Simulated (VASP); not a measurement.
# Ni (Fm-3m) in VASP: further runs, part 2 of 2

VASP 6.6.1. The steps go on from the part before.

## Step 3: Single point, r2SCAN, collinear spin, ferromagnetic start

This run uses another cell than the first one, of 10.57 Å³/atom.

Input file POSCAR:

```
Ni
1.0
    0.0000000000      1.7417840531      1.7417840531
    1.7417840531      0.0000000000      1.7417840531
    1.7417840531      1.7417840531      0.0000000000
Ni
1
Direct
    0.0000000000      0.0000000000      0.0000000000
```

Input file INCAR.step1:

```
SYSTEM = Ni
ALGO = Normal
EDIFF = 1E-5
ENCUT = 660
GGA = PE
GGA_COMPAT = .False.
ISMEAR = -1
ISPIN = 2
LASPH = .True.
LCHARG = .False.
LMAXMIX = 4
LREAL = .False.
LWAVE = .True.
MAGMOM = 2
NBANDS = 15
NELM = 200
PREC = Accurate
SIGMA = 0.05
```

Input file INCAR.step2:

```
SYSTEM = Ni
ALGO = Normal
EDIFF = 1E-6
ENCUT = 660
GGA_COMPAT = .False.
ISIF = 2
ISMEAR = -1
ISPIN = 2
ISTART = 1
LASPH = .True.
LCHARG = .False.
LMAXMIX = 4
LMIXTAU = .True.
LORBIT = 11
LREAL = .False.
LWAVE = .False.
MAGMOM = 2
METAGGA = R2SCAN
NBANDS = 15
NELM = 200
PREC = Accurate
SIGMA = 0.05
```

Input file KPOINTS:

```
k-points
0
Gamma
  7 7 7
  0 0 0
```

Potentials or basis: VASP PAW PBE potentials, release 64 (Ni).

The run is started by

```sh
> cat potpaw_PBE.64/Ni/POTCAR > POTCAR
> cp INCAR.step1 INCAR
> mpirun -np 1 vasp_std > vasp.out
> cp INCAR.step2 INCAR
> mpirun -np 1 vasp_std > vasp.out
```

OUTCAR:

```text
SYSTEM = Ni
   EDIFF = 1E-6
   ENCUT = 660
   ISIF = 2
   ISMEAR = -1
   ISPIN = 2
   ISTART = 1
   LASPH = .True.
   LORBIT = 11
   LREAL = .False.
   METAGGA = R2SCAN
   NELM = 200
   PREC = Accurate

 ion  position               nearest neighbor table
   1  0.000  0.000  0.000-

  LATTYP: Found a face centered cubic cell.
 ALAT       =     3.4835681062

  Lattice vectors:

 A1 = (   0.0000000000,   1.7417840531,   1.7417840531)
 A2 = (   1.7417840531,   0.0000000000,   1.7417840531)
 A3 = (   1.7417840531,   1.7417840531,   0.0000000000)

Analysis of symmetry for initial positions (statically):
=====================================================================
 Subroutine PRICEL returns:
 Original cell was already a primitive cell.

 Routine SETGRP: Setting up the symmetry group for a
 face centered cubic supercell.

 Subroutine GETGRP returns: Found 48 space group operations
 (whereof 48 operations were pure point group operations)
 out of a pool of 48 trial point group operations.
[... 552 lines left out ...]
      9      39.0526      0.00000
     10      39.0526      0.00000
     11      41.9546      0.00000
     12      41.9546      0.00000
     13      41.9546      0.00000
     14      45.1366      0.00000
[... 329 lines left out ...]
      2       6.7263      1.00000
      3       7.4982      1.00000
      4       8.7696      1.00000
      5      10.1985      0.00033
      6      16.8828      0.00000
      7      17.3240      0.00000
      8      20.8410      0.00000
      9      24.3722      0.00000
     10      37.8486      0.00000
     11      44.4522      0.00000
     12      45.8609      0.00000
     13      50.6852      0.00000
     14      56.0268      0.00000
     15      56.7499      0.00000

------------------------ aborting loop because EDIFF is reached ----------------------------------------

  FORCE on cell =-STRESS in cart. coord.  units (eV):
  Direction    XX          YY          ZZ          XY          YZ          ZX
  --------------------------------------------------------------------------------------
  -------------------------------------------------------------------------------------
  Total        0.0004054      0.0004054      0.0004054      0.0000000      0.0000000      0.0000000
  in kB        0.0614625      0.0614625      0.0614625      0.0000000      0.0000000      0.0000000
  external PRESSURE =       0.0614625 kB  Pullay stress =       0.0000000 kB

 VOLUME and BASIS-vectors are now :
 -----------------------------------------------------------------------------
  energy-cutoff  :      660.00
  volume of cell :       10.57
      direct lattice vectors                 reciprocal lattice vectors
     0.000000000  1.741784053  1.741784053    -0.287061992  0.287061992  0.287061992
     1.741784053  0.000000000  1.741784053     0.287061992 -0.287061992  0.287061992
     1.741784053  1.741784053  0.000000000     0.287061992  0.287061992 -0.287061992

 POSITION                                       TOTAL-FORCE (eV/Angst)
 -----------------------------------------------------------------------------------
      0.00000      0.00000      0.00000         0.000000      0.000000      0.000000
 -----------------------------------------------------------------------------------
    total drift:                               -0.000000     -0.000000     -0.000000

  FREE ENERGIE OF THE ION-ELECTRON SYSTEM (eV)
  ---------------------------------------------------
  free  energy   TOTEN  =       -11.9570831876 eV

  energy  without entropy=      -11.9501280495  energy(sigma->0) =      -11.95360562

 total charge

# of ion       s       p       d       tot
------------------------------------------
    1        0.531   0.551   8.313   9.395

 magnetization (x)

# of ion       s       p       d       tot
------------------------------------------
    1       -0.005  -0.037   0.903   0.862
```

OUTCAR.step1:

```text
SYSTEM = Ni
   EDIFF = 1E-5
   ENCUT = 660
   GGA = PE
   ISMEAR = -1
   ISPIN = 2
   LASPH = .True.
[... 949 lines left out ...]
 -----------------------------------------------------------------------------------
      0.00000      0.00000      0.00000         0.000000      0.000000      0.000000
 -----------------------------------------------------------------------------------
    total drift:                               -0.000000      0.000000     -0.000000

  FREE ENERGIE OF THE ION-ELECTRON SYSTEM (eV)
  ---------------------------------------------------
  free  energy   TOTEN  =        -5.4659949765 eV

  energy  without entropy=       -5.4490875424  energy(sigma->0) =       -5.45754126
```

OSZICAR.step1:

```text
N       E                     dE             d eps       ncg     rms          rms(c)
DAV:   1     0.389837754766E+02    0.38984E+02   -0.52877E+03  1279   0.112E+03
DAV:   2    -0.465675770052E+01   -0.43641E+02   -0.40323E+02  1333   0.188E+02
DAV:   3    -0.633317895039E+01   -0.16764E+01   -0.16721E+01  1452   0.348E+01
DAV:   4    -0.634244983773E+01   -0.92709E-02   -0.92695E-02  1445   0.248E+00
DAV:   5    -0.634255275437E+01   -0.10292E-03   -0.10291E-03  1527   0.236E-01    0.114E+01
DAV:   6    -0.579772485572E+01    0.54483E+00   -0.12628E+01  1711   0.410E+01    0.595E+00
DAV:   7    -0.547902095211E+01    0.31870E+00   -0.22434E+00  1551   0.153E+01    0.187E+00
DAV:   8    -0.546870660380E+01    0.10314E-01   -0.20078E-02  1444   0.998E-01    0.936E-01
DAV:   9    -0.546651484278E+01    0.21918E-02   -0.16156E-03  1872   0.244E-01    0.330E-01
DAV:  10    -0.546601985629E+01    0.49499E-03   -0.67955E-04  1885   0.159E-01    0.535E-02
DAV:  11    -0.546599178009E+01    0.28076E-04   -0.86114E-05  1435   0.562E-02    0.310E-02
DAV:  12    -0.546599497654E+01   -0.31965E-05   -0.83674E-06  1049   0.239E-02
   1 F= -.54659950E+01 E0= -.54575413E+01  d E =-.169074E-01  mag=     0.4508
```

It took 39 s on 1 thread of Intel Xeon (Emerald Rapids), shared host; peak memory 0.16 GiB.

Results:

```yaml
Free_energy: -11.9571 eV
Pressure: 0.0 GPa
Net_moment: 0.84 μB per cell
Site_moments: Ni +0.86 μB
Valence_electrons_inside_the_program's_atomic_spheres: Ni 9.39
```

Caveat: the k points lie up to 0.45 Å⁻¹ apart; the PAW data sets were made with another functional, which shifts forces and pressure a little.

## Step 4: Single point, r2SCAN+rVV10, collinear spin, ferromagnetic start

This run uses another cell than the first one, of 10.46 Å³/atom.

Input file POSCAR:

```
Ni
1.0
    0.0000000000      1.7355563800      1.7355563800
    1.7355563800      0.0000000000      1.7355563800
    1.7355563800      1.7355563800      0.0000000000
Ni
1
Direct
    0.0000000000      0.0000000000      0.0000000000
```

Input file INCAR.step1:

```
SYSTEM = Ni
PREC = Accurate
ENCUT = 660
ISMEAR = -1
SIGMA = 0.05
LREAL = .FALSE.
LASPH = .TRUE.
NELM = 200
ISPIN = 2
MAGMOM = 2
LMAXMIX = 4
NBANDS = 15
GGA = PE
ALGO = Normal
EDIFF = 1E-5
LWAVE = .TRUE.
LCHARG = .FALSE.
GGA_COMPAT = .FALSE.
```

Input file INCAR.step2:

```
SYSTEM = Ni
PREC = Accurate
ENCUT = 660
EDIFF = 1E-6
ISMEAR = -1
SIGMA = 0.05
LREAL = .FALSE.
LASPH = .TRUE.
NELM = 200
ALGO = Normal
ISIF = 2
LWAVE = .FALSE.
LCHARG = .TRUE.
ISPIN = 2
MAGMOM = 2
LORBIT = 11
LMAXMIX = 4
METAGGA = R2SCAN
LMIXTAU = .TRUE.
LUSE_VDW = .TRUE.
IVDW_NL = 2
BPARAM = 11.95
CPARAM = 0.0093
LELF = .TRUE.
LVHAR = .TRUE.
NBANDS = 15
ISTART = 1
GGA_COMPAT = .FALSE.
```

Input file KPOINTS:

```
regular mesh
0
G
  7 7 7
  0 0 0
```

The run is started by

```sh
> cat potpaw_PBE.64/Ni/POTCAR > POTCAR
> cp INCAR.step1 INCAR
> mpirun -np 1 vasp_std > vasp.out
> cp INCAR.step2 INCAR
> mpirun -np 1 vasp_std > vasp.out
```

It took 82 s on 1 thread of Intel Xeon 8481C, shared host; peak memory 0.22 GiB.

Results (log left out):

- Free energy: -11.7162 eV
- Pressure: 0.6 GPa
- Net moment: 0.85 μB per cell
- Site moments: Ni +0.86 μB
- Valence electrons inside the program's atomic spheres: Ni 9.41

Levels at points of the mesh, in eV from the Fermi level:
Spin up:
| k point | band 3 | band 4 | band 5 | band 6 | band 7 | band 8 | band 9 | band 10 |
| --- | --- | --- | --- | --- | --- | --- | --- | --- |
| (0.00, 0.00, 0.00) | -3.23 | -3.23 | -1.86 | -1.86 | 24.81 | 29.26 | 29.26 | 29.26 |
Spin down:
| k point | band 1 | band 2 | band 3 | band 4 | band 5 | band 6 | band 7 | band 8 |
| --- | --- | --- | --- | --- | --- | --- | --- | --- |
| (0.00, 0.00, 0.00) | -10.03 | -1.73 | -1.73 | -1.73 | -0.97 | -0.97 | 24.57 | 29.42 |

Caveat: the k points lie up to 0.45 Å⁻¹ apart; the PAW data sets were made with another functional, which shifts forces and pressure a little.

## Step 5: Summary

```tsv
level	cell	cutoff (eV)	gap on the mesh (eV)	pressure (GPa)	moment (μB)
PBEsol	a = 2.446 Å, angles 60.0°, 1 atom	600	none	-0.2	0.44
r2SCAN	a = 2.463 Å, angles 60.0°, 1 atom	660	none	0.0	0.84
r2SCAN+rVV10	a = 2.454 Å, angles 60.0°, 1 atom	660	none	0.6	0.85
```

Alike in all rows: task single point; potentials or basis VASP PAW PBE potentials, release 64 (Ni); spin collinear, ferromagnetic start; k mesh 7 × 7 × 7; smearing fermi-dirac 0.05 eV.

Caveats: all runs use coarse meshes; the PAW data sets were made with another functional, which shifts forces and pressure a little.

Absolute energies hang on the potentials; compare differences alone.
